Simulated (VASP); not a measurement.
# Cr (Im-3m) in VASP: further runs

The runs below take Cr through relaxation of cell and atoms, single point, with PBE.

All numbers are computed with VASP 6.6.1; they aren't measurements. Logs are shortened: lines on timing, memory, paths and dates and some standing lists are left out, and cuts for length are marked.

## (1) The cell of the first run

It takes space group Im-3m (No. 229, cubic). Conventional cell: a = 2.850 Å, b = 2.850 Å, c = 2.850 Å, α = 90.00°, β = 90.00°, γ = 90.00°. Cr (site symmetry m-3m) has 14 Cr at 2.47 to 2.85 Å within 3.3 Å.

## (2) Relaxation of cell and atoms, PBE

INCAR

```
PREC = Accurate ; ENCUT = 600
EDIFF = 1E-6 ; ISMEAR = 0
SIGMA = 0.1 ; LREAL = F
LASPH = T ; NELM = 80
ALGO = Normal ; ISIF = 3
LWAVE = F ; LCHARG = F
GGA = PE ; IBRION = 2
NSW = 100 ; EDIFFG = -0.005
```

KPOINTS

```
regular mesh
0
Gamma
  20 20 20
```

POSCAR

```
Cr
1.0
   -1.4248462185      1.4248462185      1.4248462185
    1.4248462185     -1.4248462185      1.4248462185
    1.4248462185      1.4248462185     -1.4248462185
Cr
1
Direct
    0.0000000000      0.0000000000      0.0000000000
```

Potentials or basis: VASP PAW PBE potentials, release 64 (Cr_pv).

Command:

```sh
$ cat potpaw_PBE.64/Cr_pv/POTCAR > POTCAR
$ mpirun -np 1 vasp_std > vasp.out
```

OUTCAR:

```text
PREC = Accurate
   ENCUT = 600
   EDIFF = 1E-6
   ISMEAR = 0
   LREAL = F
   LASPH = T
   NELM = 80
   ISIF = 3
   GGA = PE
   IBRION = 2
   NSW = 100
   EDIFFG = -0.005

 ion  position               nearest neighbor table
   1  0.000  0.000  0.000-

  LATTYP: Found a body centered cubic cell.
 ALAT       =     2.8496924370

  Lattice vectors:

 A1 = (  -1.4248462185,   1.4248462185,   1.4248462185)
 A2 = (   1.4248462185,  -1.4248462185,   1.4248462185)
 A3 = (   1.4248462185,   1.4248462185,  -1.4248462185)

Analysis of symmetry for initial positions (statically):
=====================================================================
 Subroutine PRICEL returns:
 Original cell was already a primitive cell.

 Routine SETGRP: Setting up the symmetry group for a
 body centered cubic supercell.

 Subroutine GETGRP returns: Found 48 space group operations
 (whereof 48 operations were pure point group operations)
 out of a pool of 48 trial point group operations.

The static configuration has the point symmetry O_h .

Analysis of symmetry for dynamics (positions and initial velocities):
=====================================================================
 Subroutine PRICEL returns:
 Original cell was already a primitive cell.

 Routine SETGRP: Setting up the symmetry group for a
 body centered cubic supercell.

 Subroutine GETGRP returns: Found 48 space group operations
 (whereof 48 operations were pure point group operations)
 out of a pool of 48 trial point group operations.

The dynamic configuration has the point symmetry O_h .

 Subroutine INISYM returns: Found 48 space group operations
 (whereof 48 operations are pure point group operations),
 and found     1 'primitive' translations

----------------------------------------------------------------------------------------

                                     Primitive cell

  volume of cell :      11.5708

  direct lattice vectors                    reciprocal lattice vectors
    -1.424846218  1.424846218  1.424846218     0.000000000  0.350915063  0.350915063
     1.424846218 -1.424846218  1.424846218     0.350915063  0.000000000  0.350915063
     1.424846218  1.424846218 -1.424846218     0.350915063  0.350915063  0.000000000

  length of vectors
     2.467906043  2.467906043  2.467906043     0.496268841  0.496268841  0.496268841

  position of ions in fractional coordinates (direct lattice)
     0.000000000  0.000000000  0.000000000

  ion indices of the primitive-cell ions
   primitive index   ion index
                 1           1

----------------------------------------------------------------------------------------

 KPOINTS: regular mesh

Automatic generation of k-mesh.
 Grid dimensions read from file:
 generate k-points for:   20   20   20

 Generating k-lattice:

  Cartesian coordinates                     Fractional coordinates (reciprocal lattice)
     0.000000000  0.017545753  0.017545753     0.050000000  0.000000000  0.000000000
     0.017545753  0.000000000  0.017545753     0.000000000  0.050000000  0.000000000
     0.017545753  0.017545753  0.000000000     0.000000000  0.000000000  0.050000000

  Length of vectors
     0.024813442  0.024813442  0.024813442

  Shift w.r.t. Gamma in fractional coordinates (k-lattice)
     0.000000000  0.000000000  0.000000000

 Subroutine IBZKPT returns following result:
 ===========================================

 Found    256 irreducible k-points:

 Following reciprocal coordinates:
            Coordinates               Weight
  0.000000  0.000000  0.000000      1.000000
  0.050000  0.000000  0.000000     12.000000
  0.100000  0.000000  0.000000     12.000000
  0.150000  0.000000  0.000000     12.000000
  0.200000  0.000000  0.000000     12.000000
  0.250000  0.000000  0.000000     12.000000
[... 16 lines left out ...]
  0.200000  0.100000 -0.000000     48.000000
  0.250000  0.100000  0.000000     48.000000
 [... further k-points ...]
   k-points           NKPTS =    256   k-points in BZ     NKDIM =    256   number of bands    NBANDS=     10
   number of dos      NEDOS =    301   number of ions     NIONS =      1
   total plane-waves  NPLWV =   8000
   dimension x,y,z NGX =    20 NGY =   20 NGZ =   20
   dimension x,y,z NGXF=    40 NGYF=   40 NGZF=   40
   ions per type =               1
   NGX,Y,Z   is equivalent  to a cutoff of  13.47, 13.47, 13.47 a.u.
   NGXF,Y,Z  is equivalent  to a cutoff of  26.95, 26.95, 26.95 a.u.
 SYSTEM =  unknown system
   PREC   = accura    normal or accurate (medium, high low for compatibility)
   ISTART =      0    job   : 0-new  1-cont  2-samecut
   ICHARG =      2    charge: 1-file 2-atom 10-const
   ISPIN  =      1    spin polarized calculation?
   LNONCOLLINEAR =      F non collinear calculations
   LSORBIT =      F    spin-orbit coupling
   LASPH  =      T    aspherical Exc in radial PAW
   ENCUT  =  600.0 eV  44.10 Ry    6.64 a.u.   4.93  4.93  4.93*2*pi/ulx,y,z
   NELM   =     80;   NELMIN=  2; NELMDL= -5     # of ELM steps
   EDIFF  = 0.1E-05   stopping-criterion for ELM
   LREAL  =      F    real-space projection
   EDIFFG = -.5E-02   stopping-criterion for IOM
   NSW    =    100    number of steps for IOM
   IBRION =      2    ionic relax: 0-MD 1-quasi-New 2-CG
   NFREE  =      1    steps in history (QN), initial steepest desc. (CG)
   ISIF   =      3    stress and relaxation
   ISYM   =      2    0-nonsym 1-usesym 2-fastsym
   POTIM  = 0.5000    time-step for ionic-motion
   TEBEG  =    0.0;   TEEND  =   0.0 temperature during run
   PSTRESS=    0.0 pullay stress
   NELECT =      12.0000    total number of electrons
   NUPDOWN=      -1.0000    fix difference up-down
   EMIN   =  10.00;   EMAX   =-10.00  energy-range for DOS
   EFERMI =   0.00;   METHOD = LEGACY
   ISMEAR =     0;   SIGMA  =   0.10  broadening in eV -4-tet -1-fermi 0-gaus
   EFERMI_NEDOS =   21; number of points for ismear=-14 and -15
   IALGO  =     38    algorithm
   IMIX   =      4    mixing-type and parameters
     AMIX     =   0.40;   BMIX     =  1.00
     AMIX_MAG =   1.60;   BMIX_MAG =  1.00
  volume/ion in A,a.u.               =      11.57        78.08
  Fermi-wavevector in a.u.,A,eV,Ry     =   1.657094  3.131454 37.361080  2.745962
  Thomas-Fermi vector in A             =   2.744906
   LORBIT       =      0    0 simple, 1 ext, 2 COOP (PROOUT), +10 PAW based schemes
   GGA     = PE    functional components
   LHFCALC =     F    Hartree Fock is set to
   AEXX    =    0.0000 exact exchange contribution
   IVDW    =     0    specifies the selected vdW correction
   LEPSILON=     F    determine dielectric tensor
   LRPA    =     F    only Hartree local field effects (RPA)
 conjugate gradient relaxation of ions
 non-spin polarized calculation
 Gauss-broadening in eV      SIGMA  =   0.10
  energy-cutoff  :      600.00
  volume of cell :       11.57
 maximum number of plane-waves:       402
   NGX =  9   NGY =  9   NGZ =  9

--------------------------------------- Ionic step        1  -------------------------------------------

 number of electron      11.9999995 magnetization

 Free energy of the ion-electron system (eV)
  ---------------------------------------------------
  ext. energy  EPLUGINS =         0.00000000
  ---------------------------------------------------
  free energy    TOTEN  =        -9.51844715 eV

  energy without entropy =       -9.51499641  energy(sigma->0) =       -9.51672178

------------------------ aborting loop because EDIFF is reached ----------------------------------------

  FORCE on cell =-STRESS in cart. coord.  units (eV):
  Direction    XX          YY          ZZ          XY          YZ          ZX
  --------------------------------------------------------------------------------------
  -------------------------------------------------------------------------------------
  Total       -0.0769220     -0.0769220     -0.0769220     -0.0000000      0.0000000     -0.0000000
  in kB      -10.6511693    -10.6511693    -10.6511693     -0.0000000      0.0000000     -0.0000000
  external PRESSURE =     -10.6511693 kB  Pullay stress =       0.0000000 kB
[... 55 lines left out ...]
  energy  without entropy=       -9.5147436048  energy(sigma->0) =       -9.51644022

--------------------------------------- Ionic step        3  -------------------------------------------

 number of electron      11.9999996 magnetization

 Free energy of the ion-electron system (eV)
  ---------------------------------------------------
  ext. energy  EPLUGINS =         0.00000000
  ---------------------------------------------------
  free energy    TOTEN  =        -9.51860194 eV

  energy without entropy =       -9.51517224  energy(sigma->0) =       -9.51688709

 E-fermi :  11.0248     XC(G=0): -13.6873

 val. band max:       11.0201007570   @ k =   0.4500   0.1000   0.0000
 cond. band min:      11.0339310205   @ k =  -0.1500   0.2000   0.1000
 fundamental gap:      0.0138302635
 Fermi energy:        11.0247907282

 k-point     1 :       0.0000    0.0000    0.0000
  band No.  band energies     occupation
      1     -31.7165      2.00000
      2     -31.7164      2.00000
      3     -31.7164      2.00000
      4       3.1407      2.00000
      5      10.0926      2.00000
      6      10.0926      2.00000
      7      10.0926      2.00000
      8      12.1525      0.00000
      9      12.1525      0.00000
     10      18.1170      0.00000
[... 287 lines left out ...]
 k-point    24 :       0.2500    0.1000    0.0000
  band No.  band energies     occupation
      1     -32.3391      2.00000
      2     -31.9172      2.00000
      3     -31.7515      2.00000
      4       6.3339      2.00000
      5       9.0410      2.00000
      6       9.5641      2.00000
      7      11.7754      0.00000
      8      12.4320      0.00000
      9      12.7691      0.00000
     10      18.1158      0.00000

 [... further k-points ...]

------------------------ aborting loop because EDIFF is reached ----------------------------------------

  FORCE on cell =-STRESS in cart. coord.  units (eV):
  Direction    XX          YY          ZZ          XY          YZ          ZX
  --------------------------------------------------------------------------------------
  -------------------------------------------------------------------------------------
  Total        0.0017752      0.0017752      0.0017752     -0.0000000     -0.0000000      0.0000000
  in kB        0.2468152      0.2468152      0.2468152     -0.0000000     -0.0000000      0.0000000
  external PRESSURE =       0.2468152 kB  Pullay stress =       0.0000000 kB
[... 16 lines left out ...]
  FREE ENERGIE OF THE ION-ELECTRON SYSTEM (eV)
  ---------------------------------------------------
  free  energy   TOTEN  =        -9.5186019423 eV

  energy  without entropy=       -9.5151722407  energy(sigma->0) =       -9.51688709

 reached required accuracy - stopping structural energy minimisation
```

Run time: 50 s. Hardware: 1 thread of AMD EPYC 7R13 (Zen 3), shared host; peak memory 0.13 GiB.

What came out:

```
Free energy                            : -9.5186 eV
Relaxed volume                         : 11.52 Å³/atom
Relaxed cell                           : a = 2.465 Å, b = 2.465 Å, c = 2.465 Å, α = 109.47°, β = 109.47°, γ = 109.47°
Space group after relaxing (to 0.05 Å) : Im-3m (No. 229)
Energy gained by relaxing              : 0.2 meV/atom
Ionic steps                            : 3
Pressure after relaxing                : 0.0 GPa
Band gap on the k mesh                 : zero (band 6 reaches 13.46 eV, above the bottom of band 7 at 10.09 eV)
```

The path:
| step | energy change (eV) | largest force (eV/Å) | pressure (GPa) | volume (Å³) |
| --- | --- | --- | --- | --- |
| 1 | 0.0000 | 0.0000 | -1.07 | 11.57 |
| 2 | 0.0003 | 0.0000 | 1.86 | 11.44 |
| 3 | -0.0002 | 0.0000 | 0.02 | 11.52 |

Final structure:
```xyz
1
Lattice="-1.4229 1.4229 1.4229 1.4229 -1.4229 1.4229 1.4229 1.4229 -1.4229" Properties=species:S:1:pos:R:3 pbc="T T T"
Cr    0.0000    0.0000    0.0000
```

Caveat: the run has no spin polarisation.

## (3) Single point, PBE

INCAR

```
SYSTEM = Cr
  ALGO = Normal
  EDIFF = 1E-6
  ENCUT = 500
  GGA = PE
  GGA_COMPAT = .False.
  ISIF = 2
  ISMEAR = 0
  LASPH = .True.
  LCHARG = .False.
  LREAL = .False.
  LWAVE = .False.
  NBANDS = 12
  NELM = 120
  PREC = Accurate
  SIGMA = 0.1
```

KPOINTS

```
k-points
0
Gamma
  10 10 10
  0 0 0
```

POSCAR

```
Cr
1.0
   -1.4248462236      1.4248462236      1.4248462236
    1.4248462236     -1.4248462236      1.4248462236
    1.4248462236      1.4248462236     -1.4248462236
Cr
1
Direct
    0.0000000000      0.0000000000      0.0000000000
```

Potentials or basis: VASP PAW PBE potentials, release 64 (Cr_pv).

Command:

```sh
$ cat potpaw_PBE.64/Cr_pv/POTCAR > POTCAR
$ mpirun -np 1 vasp_std > vasp.out
```

It took 4.6 s on 1 thread of Intel Xeon 6975P-C (Granite Rapids), shared host; peak memory 0.12 GiB.

The run converged. Its results:

* Free energy: -9.5087 eV
* Pressure: -0.7 GPa
* Band gap on the k mesh: zero (band 6 reaches 13.36 eV, above the bottom of band 7 at 10.02 eV)

Levels at points of the mesh, in eV from the Fermi level:
```
           k point  band 3  band 4  band 5  band 6  band 7  band 8  band 9  band 10
(0.00, 0.00, 0.00)  -42.79   -7.88   -0.96   -0.96   -0.96    1.09    1.09     7.04
(0.50, 0.00, 0.00)  -42.79   -4.46   -2.50    1.08    1.08    1.42    2.77     7.03
(0.50, 0.50, 0.50)  -43.41   -4.34   -4.34    2.38    2.38    2.38    7.03    10.56
```

Caveat: the run has no spin polarisation.

## (4) Single point, PBE

INCAR

```
SYSTEM = Cr
PREC     = Accurate       ! precision mode
ENCUT    = 600            ! plane-wave cutoff, eV
EDIFF    = 1E-6           ! SCF threshold, eV
ISMEAR   = 0              ! smearing method
SIGMA    = 0.1            ! smearing width, eV
LREAL    = .FALSE.        ! projectors in reciprocal space
LASPH    = .TRUE.         ! aspherical terms in the spheres
NELM     = 120            ! most SCF steps
ALGO     = Normal         ! electronic algorithm
ISIF     = 2              ! what is computed and relaxed
LWAVE    = .FALSE.        ! write WAVECAR
LCHARG   = .TRUE.         ! write CHGCAR
GGA      = PE             ! functional
LELF     = .TRUE.         ! ELF
LVHAR    = .TRUE.       
NBANDS   = 13             ! bands
GGA_COMPAT= .FALSE.
```

KPOINTS

```
Automatic mesh
0
G
  20 20 20
  0 0 0
```

POSCAR

```
Cr
1.0
   -1.4239150088      1.4239150088      1.4239150088
    1.4239150088     -1.4239150088      1.4239150088
    1.4239150088      1.4239150088     -1.4239150088
Cr
1
Direct
    0.0000000000      0.0000000000      0.0000000000
```

Potentials or basis: VASP PAW PBE potentials, release 64 (Cr_sv).

Command:

```sh
$ cat potpaw_PBE.64/Cr_sv/POTCAR > POTCAR
$ mpirun -np 1 vasp_std > vasp.out
```

Wall time 16 s (1 thread of Intel Xeon 6975P-C (Granite Rapids), shared host); peak memory 0.15 GiB.

It converged, with:

| Quantity | Value |
| --- | --- |
| Free energy | -9.6098 eV |
| Pressure | -3.1 GPa |
| Band gap on the k mesh | zero (band 7 reaches 16.47 eV, above the bottom of band 8 at 13.10 eV) |

Levels at points of the mesh, in eV from the Fermi level:
| k point | band 4 | band 5 | band 6 | band 7 | band 8 | band 9 | band 10 | band 11 |
| --- | --- | --- | --- | --- | --- | --- | --- | --- |
| (0.00, 0.00, 0.00) | -42.70 | -7.92 | -0.93 | -0.93 | -0.93 | 1.14 | 1.14 | 22.35 |
| (0.50, 0.00, 0.00) | -42.71 | -4.47 | -2.48 | 1.04 | 1.14 | 1.48 | 2.84 | 9.88 |
| (0.50, 0.50, 0.50) | -43.33 | -4.35 | -4.35 | 2.45 | 2.45 | 2.45 | 10.55 | 10.55 |

Caveat: the run has no spin polarisation. Spin polarisation is off, so any magnetic state and its effect on volume and gap are missing.

## (5) The runs side by side

```csv
task,potentials or basis,cell,k mesh,cutoff (eV),second run,gap on the mesh (eV),pressure (GPa)
relaxation of cell and atoms,"VASP PAW PBE potentials, release 64 (Cr_pv)","relaxed from a = 2.468 Å, angles 109.5°, 1 atom",20 × 20 × 20,600,-,none,0.0
single point,"VASP PAW PBE potentials, release 64 (Cr_pv)","a = 2.468 Å, angles 109.5°, 1 atom",10 × 10 × 10,500,-,none,-0.7
single point,"VASP PAW PBE potentials, release 64 (Cr_sv)","a = 2.466 Å, angles 109.5°, 1 atom",20 × 20 × 20,600,valence_matched,none,-3.1
```

Alike in all rows: level PBE; no spin polarisation; smearing gaussian 0.1 eV.

Caveats: the run has no spin polarisation.

Total energies depend on the potentials used, so only differences within one code and one set of settings carry meaning.
